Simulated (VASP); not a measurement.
Wanted: the native input for a VASP 6.6.1 run.

| Quantity | Value |
| --- | --- |
| Task | single point |
| Functional | PBE |
| Potentials or basis | VASP PAW PBE potentials, release 64 (Ga_d, Ta_pv, Se) |
| Cutoff | 400 eV |
| k mesh | 3 × 2 × 2 |
| Occupations | fermi-dirac, width 0.05 eV |
| Spin | no spin polarisation |
| Dipole correction | no |
| Further INCAR settings | ALGO = Normal; EDIFF = 1e-06; NBANDS = 64 |

The structure of Ta4GaSe8 lies in POSCAR:

```
Ta4GaSe8
1.0
    5.3771750000      0.3097510000      0.8413250000
   -0.0861320000      8.1537690000     -1.6175650000
    0.1255940000     -0.7388350000      7.0667540000
Ga Ta Se
1 4 8
Direct
    0.1015886967      0.0823177171      0.2975141271
    0.5779046695      0.5153772871      0.7430047254
    0.5141118067      0.0368360882      0.9849324953
    0.0034559127      0.7807054837      0.9562373786
    0.2237893129      0.4403819707      0.2778371681
    0.0158232160      0.1498385371      0.9549237325
    0.5183847853      0.0054570742      0.3971075111
    0.2482856378      0.7828783981      0.5383263351
    0.8037773400      0.1426304326      0.6575682449
    0.7433409823      0.8020460452      0.5963683269
    0.7189752966      0.3145419184      0.2961059783
    0.6701360809      0.6219695497      0.2050137781
    0.0558851405      0.4017502917      0.7934485401
```

These files were run (other wordings do the same):

INCAR

```
PREC = Accurate
ENCUT = 400
EDIFF = 1E-6
ISMEAR = -1
SIGMA = 0.05
LREAL = F
LASPH = T
NELM = 120
ALGO = Normal
ISIF = 2
LWAVE = F
LCHARG = F
GGA = PE
NBANDS = 64
GGA_COMPAT = F
```

KPOINTS

```
Automatic mesh
0
Gamma
  3 2 2
```

Potentials or basis: VASP PAW PBE potentials, release 64 (Ga_d, Ta_pv, Se).

The run is started by

```sh
$ cat potpaw_PBE.64/Ga_d/POTCAR potpaw_PBE.64/Ta_pv/POTCAR potpaw_PBE.64/Se/POTCAR > POTCAR
$ mpirun -np 1 vasp_std > vasp.out
```

It gave:

| Property | Result |
| --- | --- |
| Pressure | -8.2 GPa |
| Largest force | 4.136 eV/Å |
| Band gap on the k mesh | zero (an odd number of electrons rules out a gap without spin polarisation) |

Caveat: the k points lie up to 0.47 Å⁻¹ apart, too coarse for converged energies and pressures of a metal; spin-orbit coupling is left out, which moves the levels of the heavy elements; an odd number of electrons without spin polarisation forces a metal; a magnetic or distorted state may lie lower.

Run time: 3.1 min on 1 thread of Intel Xeon 8481C, with other jobs on the host, peak memory 0.34 GiB.
